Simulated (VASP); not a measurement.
# Hf7O16 (a cell with a defect) in VASP: relaxation of the atoms with PBEsol

Aim: the relaxation of the atoms of Hf7O16 (a cell with a defect) with PBEsol.

Everything below comes from runs of VASP 6.6.1. Logs are shortened: lines on timing, memory, paths and dates and some standing lists are left out, and cuts for length are marked.

### Step 1. The cell of the first run

The cell holds a defect, 23 atoms: a = 7.133 Å, b = 7.133 Å, c = 7.133 Å, α = 60.00°, β = 60.00°, γ = 60.00°.

### Step 2. Relaxation of the atoms, PBEsol (atoms taken out)

Input file INCAR:

```
SYSTEM = Hf7O16
PREC     = Accurate       ! precision mode
ENCUT    = 520            ! plane-wave cutoff, eV
EDIFF    = 1E-6           ! SCF threshold, eV
ISMEAR   = 0              ! smearing method
SIGMA    = 0.05           ! smearing width, eV
LREAL    = Auto         
LASPH    = .True.         ! aspherical terms in the spheres
NELM     = 80             ! most SCF steps
ALGO     = Normal         ! electronic algorithm
ISIF     = 2              ! what is computed and relaxed
LWAVE    = .False.        ! write WAVECAR
LCHARG   = .False.        ! write CHGCAR
GGA      = PS             ! functional
IBRION   = 2              ! ionic algorithm
NSW      = 70             ! ionic steps
EDIFFG   = -0.02          ! ionic threshold
KPAR     = 4
```

Input file KPOINTS:

```
Automatic mesh
0
Gamma
  4 4 4
  0 0 0
```

Input file POSCAR:

```
Hf7O16
1.0
   -5.0439064071     -5.0439064071      0.0000000000
   -5.0439064071      0.0000000000     -5.0439064071
    0.0000000000     -5.0439064071     -5.0439064071
Hf O
7 16
Direct
    0.0000000000      0.0000000000      0.5000000000
    0.0000000000      0.5000000000      0.5000000000
    0.5000000000      0.5000000000      0.5000000000
    0.0000000000      0.0000000000      1.0000000000
    0.5000000000      0.0000000000      1.0000000000
    0.0000000000      0.5000000000      1.0000000000
    0.5000000000      0.5000000000      1.0000000000
    0.3750000000      0.3750000000      0.3750000000
    0.8750000000      0.3750000000      0.3750000000
    0.3750000000      0.8750000000      0.3750000000
    0.8750000000      0.8750000000      0.3750000000
    0.3750000000      0.3750000000      0.8750000000
    0.8750000000      0.3750000000      0.8750000000
    0.3750000000      0.8750000000      0.8750000000
    0.8750000000      0.8750000000      0.8750000000
    0.1250000000      0.1250000000      0.1250000000
    0.6250000000      0.1250000000      0.1250000000
    0.1250000000      0.6250000000      0.1250000000
    0.6250000000      0.6250000000      0.1250000000
    0.1250000000      0.1250000000      0.6250000000
    0.6250000000      0.1250000000      0.6250000000
    0.1250000000      0.6250000000      0.6250000000
    0.6250000000      0.6250000000      0.6250000000
```

Potentials or basis: VASP PAW PBE potentials, release 64 (Hf_pv, O).

Launch:

```console
$ cat potpaw_PBE.64/Hf_pv/POTCAR potpaw_PBE.64/O/POTCAR > POTCAR
$ mpirun -np 4 vasp_std > vasp.out
```

OUTCAR:

```text
SYSTEM = Hf7O16
   PREC = Accurate
   ENCUT = 520
   EDIFF = 1E-6
   ISMEAR = 0
   LREAL = Auto
   LASPH = .True.
   NELM = 80
   ISIF = 2
   GGA = PS
   IBRION = 2
   NSW = 70
   EDIFFG = -0.02

 ion  position               nearest neighbor table
   1  0.000  0.000  0.500-   9 2.18  10 2.18  11 2.18  15 2.18  16 2.18  20 2.18  21 2.18  22 2.18
                             2 3.57   4 3.57   4 3.57   5 3.57   6 3.57   2 3.57   3 3.57   6 3.57
   2  0.000  0.500  0.500-   8 2.18   9 2.18  11 2.18  13 2.18  18 2.18  20 2.18  22 2.18  23 2.18
                             6 3.57   1 3.57   3 3.57   4 3.57   6 3.57   7 3.57   1 3.57   4 3.57
   3  0.500  0.500  0.500-   8 2.18   9 2.18  10 2.18  12 2.18  19 2.18  21 2.18  22 2.18  23 2.18
                             2 3.57   7 3.57   5 3.57   6 3.57   7 3.57   1 3.57   5 3.57   1 3.57
   4  0.000  0.000  0.000-  11 2.18  13 2.18  14 2.18  15 2.18  16 2.18  17 2.18  18 2.18  20 2.18
                             6 3.57   1 3.57   5 3.57   1 3.57   2 3.57   2 3.57   6 3.57   7 3.57
   5  0.500  0.000  0.000-  10 2.18  12 2.18  14 2.18  15 2.18  16 2.18  17 2.18  19 2.18  21 2.18
                             4 3.57   7 3.57   1 3.57   3 3.57   3 3.57   6 3.57   7 3.57   1 3.57
   6  0.000  0.500  0.000-   9 2.18  12 2.18  13 2.18  15 2.18  16 2.18  18 2.18  19 2.18  22 2.18
                             7 3.57   2 3.57   4 3.57   1 3.57   2 3.57   3 3.57   1 3.57   4 3.57
   7  0.500  0.500  0.000-   8 2.18  12 2.18  13 2.18  14 2.18  17 2.18  18 2.18  19 2.18  23 2.18
                             6 3.57   3 3.57   5 3.57   2 3.57   3 3.57   4 3.57   5 3.57   2 3.57
   8  0.375  0.375  0.375-   2 2.18   3 2.18   7 2.18
   9  0.875  0.375  0.375-   1 2.18   2 2.18   3 2.18   6 2.18
  10  0.375  0.875  0.375-   1 2.18   3 2.18   5 2.18
  11  0.875  0.875  0.375-   1 2.18   2 2.18   4 2.18
  12  0.375  0.375  0.875-   3 2.18   5 2.18   6 2.18   7 2.18
  13  0.875  0.375  0.875-   2 2.18   4 2.18   6 2.18   7 2.18
  14  0.375  0.875  0.875-   4 2.18   5 2.18   7 2.18
  15  0.875  0.875  0.875-   1 2.18   4 2.18   5 2.18   6 2.18
  16  0.125  0.125  0.125-   1 2.18   4 2.18   5 2.18   6 2.18
  17  0.625  0.125  0.125-   4 2.18   5 2.18   7 2.18
  18  0.125  0.625  0.125-   2 2.18   4 2.18   6 2.18   7 2.18
  19  0.625  0.625  0.125-   3 2.18   5 2.18   6 2.18   7 2.18
  20  0.125  0.125  0.625-   1 2.18   2 2.18   4 2.18
  21  0.625  0.125  0.625-   1 2.18   3 2.18   5 2.18
  22  0.125  0.625  0.625-   1 2.18   2 2.18   3 2.18   6 2.18
  23  0.625  0.625  0.625-   2 2.18   3 2.18   7 2.18

  LATTYP: Found a face centered cubic cell.
 ALAT       =    10.0878128142

  Lattice vectors:

 A1 = (  -5.0439064071,  -5.0439064071,   0.0000000000)
 A2 = (  -5.0439064071,   0.0000000000,  -5.0439064071)
 A3 = (   0.0000000000,  -5.0439064071,  -5.0439064071)

Analysis of symmetry for initial positions (statically):
=====================================================================
 Subroutine PRICEL returns:
 Original cell was already a primitive cell.

 Routine SETGRP: Setting up the symmetry group for a
 face centered cubic supercell.

 Subroutine GETGRP returns: Found 48 space group operations
 (whereof  8 operations were pure point group operations)
 out of a pool of 48 trial point group operations.

The static configuration has the point symmetry D_2h.
 The point group associated with its full space group is O_h .

Analysis of symmetry for dynamics (positions and initial velocities):
=====================================================================
 Subroutine PRICEL returns:
 Original cell was already a primitive cell.

 Routine SETGRP: Setting up the symmetry group for a
 face centered cubic supercell.

 Subroutine GETGRP returns: Found 48 space group operations
 (whereof  8 operations were pure point group operations)
 out of a pool of 48 trial point group operations.

The dynamic configuration has the point symmetry D_2h.
 The point group associated with its full space group is O_h .

 Subroutine INISYM returns: Found 48 space group operations
 (whereof  8 operations are pure point group operations),
 and found     1 'primitive' translations

----------------------------------------------------------------------------------------

                                     Primitive cell

  volume of cell :     256.6440

  direct lattice vectors                    reciprocal lattice vectors
    -5.043906407 -5.043906407  0.000000000    -0.099129516 -0.099129516  0.099129516
    -5.043906407  0.000000000 -5.043906407    -0.099129516  0.099129516 -0.099129516
     0.000000000 -5.043906407 -5.043906407     0.099129516 -0.099129516 -0.099129516

  length of vectors
     7.133160848  7.133160848  7.133160848     0.171697358  0.171697358  0.171697358

[... 65 lines left out ...]

  Length of vectors
     0.042924339  0.042924339  0.042924339

  Shift w.r.t. Gamma in fractional coordinates (k-lattice)
     0.000000000  0.000000000  0.000000000

 Subroutine IBZKPT returns following result:
 ===========================================

 Found      8 irreducible k-points:

 Following reciprocal coordinates:
            Coordinates               Weight
  0.000000  0.000000  0.000000      1.000000
  0.250000  0.000000  0.000000      8.000000
  0.500000  0.000000  0.000000      4.000000
  0.250000  0.250000  0.000000      6.000000
  0.500000  0.250000  0.000000     24.000000
 -0.250000  0.250000  0.000000     12.000000
  0.500000  0.500000  0.000000      3.000000
 -0.250000  0.500000  0.250000      6.000000
   k-points           NKPTS =      8   k-points in BZ     NKDIM =      8   number of bands    NBANDS=     99
   number of dos      NEDOS =    301   number of ions     NIONS =     23
   total plane-waves  NPLWV = 157464
   dimension x,y,z NGX =    54 NGY =   54 NGZ =   54
   dimension x,y,z NGXF=   108 NGYF=  108 NGZF=  108
   ions per type =               7  16
   NGX,Y,Z   is equivalent  to a cutoff of  12.59, 12.59, 12.59 a.u.
   NGXF,Y,Z  is equivalent  to a cutoff of  25.17, 25.17, 25.17 a.u.
 SYSTEM =  Hf7O16
   PREC   = accura    normal or accurate (medium, high low for compatibility)
   ISTART =      0    job   : 0-new  1-cont  2-samecut
   ICHARG =      2    charge: 1-file 2-atom 10-const
   ISPIN  =      1    spin polarized calculation?
   LNONCOLLINEAR =      F non collinear calculations
   LSORBIT =      F    spin-orbit coupling
   LASPH  =      T    aspherical Exc in radial PAW
   ENCUT  =  520.0 eV  38.22 Ry    6.18 a.u.  13.26 13.26 13.26*2*pi/ulx,y,z
   NELM   =     80;   NELMIN=  2; NELMDL= -5     # of ELM steps
   EDIFF  = 0.1E-05   stopping-criterion for ELM
   LREAL  =      T    real-space projection
   EDIFFG = -.2E-01   stopping-criterion for IOM
   NSW    =     70    number of steps for IOM
   IBRION =      2    ionic relax: 0-MD 1-quasi-New 2-CG
   NFREE  =      1    steps in history (QN), initial steepest desc. (CG)
   ISIF   =      2    stress and relaxation
   ISYM   =      2    0-nonsym 1-usesym 2-fastsym
   POTIM  = 0.5000    time-step for ionic-motion
   TEBEG  =    0.0;   TEEND  =   0.0 temperature during run
   PSTRESS=    0.0 pullay stress
   NELECT =     166.0000    total number of electrons
   NUPDOWN=      -1.0000    fix difference up-down
   EMIN   =  10.00;   EMAX   =-10.00  energy-range for DOS
   EFERMI =   0.00;   METHOD = LEGACY
   ISMEAR =     0;   SIGMA  =   0.05  broadening in eV -4-tet -1-fermi 0-gaus
   EFERMI_NEDOS =   21; number of points for ismear=-14 and -15
   IALGO  =     38    algorithm
   IMIX   =      4    mixing-type and parameters
     AMIX     =   0.40;   BMIX     =  1.00
     AMIX_MAG =   1.60;   BMIX_MAG =  1.00
  volume/ion in A,a.u.               =      11.16        75.30
  Fermi-wavevector in a.u.,A,eV,Ry     =   1.415795  2.675465 27.272562  2.004477
  Thomas-Fermi vector in A             =   2.537197
   LORBIT       =      0    0 simple, 1 ext, 2 COOP (PROOUT), +10 PAW based schemes
   GGA     = PS    functional components
   LHFCALC =     F    Hartree Fock is set to
   AEXX    =    0.0000 exact exchange contribution
   IVDW    =     0    specifies the selected vdW correction
   LEPSILON=     F    determine dielectric tensor
   LRPA    =     F    only Hartree local field effects (RPA)
 conjugate gradient relaxation of ions
 non-spin polarized calculation
 Gauss-broadening in eV      SIGMA  =   0.05
  energy-cutoff  :      520.00
  volume of cell :      256.64
 maximum number of plane-waves:      6934
 NGX is ok and might be reduce to    54
   NGX = 27   NGY = 27   NGZ = 27

--------------------------------------- Ionic step        1  -------------------------------------------

 number of electron     165.9999943 magnetization

 Free energy of the ion-electron system (eV)
  ---------------------------------------------------
  ext. energy  EPLUGINS =         0.00000000
  ---------------------------------------------------
  free energy    TOTEN  =      -225.40747570 eV

  energy without entropy =     -225.37609717  energy(sigma->0) =     -225.39178644

------------------------ aborting loop because EDIFF is reached ----------------------------------------

  FORCE on cell =-STRESS in cart. coord.  units (eV):
  Direction    XX          YY          ZZ          XY          YZ          ZX
  --------------------------------------------------------------------------------------
  -------------------------------------------------------------------------------------
  Total       -9.7413567     -9.7413567     -9.7413567      0.0000000     -0.0000000      0.0000000
  in kB      -60.8133567    -60.8133567    -60.8133567      0.0000000     -0.0000000      0.0000000
  external PRESSURE =     -60.8133567 kB  Pullay stress =       0.0000000 kB
[... 272 lines left out ...]
--------------------------------------- Ionic step        6  -------------------------------------------

 number of electron     165.9999970 magnetization

 Free energy of the ion-electron system (eV)
  ---------------------------------------------------
  ext. energy  EPLUGINS =         0.00000000
  ---------------------------------------------------
  free energy    TOTEN  =      -226.13280078 eV

  energy without entropy =     -226.10826536  energy(sigma->0) =     -226.12053307

 E-fermi :   2.7261     XC(G=0): -11.6813

 val. band max:        2.7025211695   @ k =   0.5000   0.2500   0.0000
 cond. band min:       2.7497457155   @ k =   0.5000   0.2500   0.0000
 fundamental gap:      0.0472245459
 Fermi energy:         2.7260562270

 k-point     1 :       0.0000    0.0000    0.0000
  band No.  band energies     occupation
      1     -26.7221      2.00000
      2     -26.7221      2.00000
      3     -26.7221      2.00000
      4     -26.6890      2.00000
      5     -26.5476      2.00000
      6     -26.5476      2.00000
[... 773 lines left out ...]
     94       8.4577      0.00000
     95       8.4577      0.00000
 [bands above 95 left out]

------------------------ aborting loop because EDIFF is reached ----------------------------------------

  FORCE on cell =-STRESS in cart. coord.  units (eV):
  Direction    XX          YY          ZZ          XY          YZ          ZX
  --------------------------------------------------------------------------------------
  -------------------------------------------------------------------------------------
  Total       -0.4562410     -0.4562410     -0.4562410     -0.0000000      0.0000000      0.0000000
  in kB       -2.8482222     -2.8482222     -2.8482222     -0.0000000      0.0000000      0.0000000
  external PRESSURE =      -2.8482222 kB  Pullay stress =       0.0000000 kB
[... 38 lines left out ...]
  FREE ENERGIE OF THE ION-ELECTRON SYSTEM (eV)
  ---------------------------------------------------
  free  energy   TOTEN  =      -226.1328007836 eV

  energy  without entropy=     -226.1082653588  energy(sigma->0) =     -226.12053307

 reached required accuracy - stopping structural energy minimisation
```

It took 6.3 min on 4 MPI ranks of Intel Xeon Platinum 8488C (Sapphire Rapids), shared host; peak memory 0.48 GiB.

What came out:

- Free energy: -226.1328 eV
- Energy gained by relaxing: 31.5 meV/atom
- Ionic steps: 6
- Pressure after relaxing: -0.3 GPa
- Band gap on the k mesh: zero (bands 83 and 84 overlap by 0.51 eV)

Step by step:
```
step  energy change (eV)  largest force (eV/Å)  pressure (GPa)
   1              0.0000                1.2005           -6.08
   2             -0.4558                0.6679           -3.93
   3             -0.7040                0.3284           -0.70
   4             -0.7060                0.3357           -0.37
   5             -0.7197                0.1849           -0.21
   6             -0.7253                0.0018           -0.28
```

Final structure:
```xyz
23
Lattice="-5.0439 -5.0439 0.0000 -5.0439 0.0000 -5.0439 0.0000 -5.0439 -5.0439" Properties=species:S:1:pos:R:3 pbc="T T T"
Hf   -5.0439   -7.5659   -2.5220
Hf   -7.5659   -7.5659   -5.0439
Hf   -5.0439   -5.0439   -5.0439
Hf   -5.0439  -10.0878   -5.0439
Hf   -2.5220   -7.5659   -5.0439
Hf   -7.5659  -10.0878   -7.5659
Hf   -5.0439   -7.5659   -7.5659
O    -3.8673   -3.6986   -3.8673
O    -6.3301   -6.2797   -3.7577
O    -6.2205   -3.6986   -6.2205
O    -8.9112   -6.3893   -6.2205
O    -3.7577   -6.2797   -6.3301
O    -6.3301   -8.8521   -6.3301
O    -6.2205   -6.3893   -8.9112
O    -8.8016   -8.8521   -8.8016
O    -1.2862   -1.2357   -1.2862
O    -3.8673   -3.6986   -1.1766
O    -3.7577   -1.2357   -3.7577
O    -6.3301   -3.8082   -3.7577
O    -1.1766   -3.6986   -3.8673
O    -3.8673   -6.3893   -3.8673
O    -3.7577   -3.8082   -6.3301
O    -6.2205   -6.3893   -6.2205
```

Levels at points of the mesh, in eV from the Fermi level:
```csv
k point,band 81,band 82,band 83,band 84,band 85,band 86
"(0.00, 0.00, 0.00)",-0.07,-0.07,0.38,0.38,0.70,4.42
"(0.50, 0.00, 0.00)",-0.54,-0.29,-0.29,-0.13,0.04,5.08
"(0.50, 0.50, 0.00)",-0.13,0.17,0.17,0.21,0.48,4.96
```

Caveat: the cell differs from its parent crystal (atoms taken out); the PAW data sets were made with another functional, which shifts forces and pressure a little; spin-orbit coupling is left out, which moves the levels of the heavy elements.

The gap in the log of VASP goes by the Fermi energy; the results here count the filled bands.